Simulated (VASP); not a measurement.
A run of VASP 6.6.1:

POSCAR

```
Ta
1.0
   -1.6512800000      1.6512800000      1.8679279360
    1.6512800000     -1.6512800000      1.8679279360
    1.6512800000      1.6512800000     -1.8679279360
Ta
1
Direct
    0.0000000000      0.0000000000      0.0000000000
```

INCAR.step1

```
SYSTEM = Ta
PREC = Accurate
ENCUT = 520
ISMEAR = 0
SIGMA = 0.15
LREAL = .False.
LASPH = .True.
NELM = 60
NBANDS = 12
GGA = PE
ALGO = Normal
EDIFF = 1E-4
LWAVE = .True.
LCHARG = .False.
```

The input INCAR.step2:

```
SYSTEM = Ta
PREC = Accurate
ENCUT = 520
EDIFF = 1E-6
ISMEAR = 0
SIGMA = 0.15
LREAL = .False.
LASPH = .True.
NELM = 60
ALGO = Normal
ISIF = 2
LWAVE = .False.
LCHARG = .False.
METAGGA = R2SCAN
LMIXTAU = .True.
NBANDS = 12
ISTART = 1
```

File KPOINTS:

```
Automatic mesh
0
Gamma
  20 20 20
  0 0 0
```

Potentials or basis: VASP PAW PBE potentials, release 64 (Ta_pv).

Run with:

```bash
$ cat potpaw_PBE.64/Ta_pv/POTCAR > POTCAR
$ cp INCAR.step1 INCAR
$ mpirun -np 1 vasp_std > vasp.out
$ cp INCAR.step2 INCAR
$ mpirun -np 1 vasp_std > vasp.out
```

Hardware: 1 thread of Oxide Virtual Turin-like Processor, on a shared host.

How long does it take, and how much memory?

Wall time 16 min on 1 thread of Oxide Virtual Turin-like Processor (shared host), peak memory 0.23 GiB. Counts: k points 641.
